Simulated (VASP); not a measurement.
Set up this calculation in VASP 6.6.1, as the native input.

```yaml
Task: single point
Functional: LDA
Potentials_or_basis: VASP PAW LDA potentials, release 64 (Ga_d, P, As)
Cutoff: 500 eV
k_mesh: 6 × 6 × 6
Occupations: gaussian, width 0.05 eV
Spin: no spin polarisation
Dipole_correction: no
Further_INCAR_settings: ALGO = Normal; EDIFF = 1e-06; NBANDS = 26
```

The structure of Ga2AsP lies in POSCAR:

```
Ga2AsP
1.0
    2.0204935375      1.1665324878      6.0702771033
   -2.0204935375      1.1665324878      6.0702771033
    0.0000000000     -2.3330649756      6.0702771033
Ga P As
2 1 1
Direct
    0.9975557000      0.9975557000      0.9975557000
    0.5024910400      0.5024910400      0.5024910400
    0.6250197800      0.6250197800      0.6250197800
    0.1249334700      0.1249334700      0.1249334700
```

This cell differs from its parent crystal: ratio of the length along z to the lengths across it x 0.92, volume and fractional coordinates fixed.

These files were run (other wordings do the same):

INCAR

```
PREC = Accurate ; ENCUT = 500
EDIFF = 1E-6 ; ISMEAR = 0
SIGMA = 0.05 ; LREAL = False
LASPH = True ; NELM = 120
ALGO = Normal ; ISIF = 2
LWAVE = False ; LCHARG = True
LELF = True ; LVHAR = True
NBANDS = 26 ; GGA_COMPAT = False
```

KPOINTS

```
Automatic mesh
0
Gamma
  6 6 6
```

Potentials or basis: VASP PAW LDA potentials, release 64 (Ga_d, P, As).

The run is started by

```sh
$ cat potpaw_LDA.64/Ga_d/POTCAR potpaw_LDA.64/P/POTCAR potpaw_LDA.64/As/POTCAR > POTCAR
$ mpirun -np 1 vasp_std > vasp.out
```

Results of the run:

```json
{
 "Pressure": "-1.3 GPa",
 "Largest force": "0.967 eV/Å",
 "Band gap on the k mesh": "0.48 eV"
}
```

Caveat: the stress differs along the axes, from -6 to 8 GPa; semilocal functionals underestimate gaps, and a narrow one can read as zero.

Run time: 110 s on 1 thread of Intel Xeon 8481C, with other jobs on the host, peak memory 0.28 GiB.
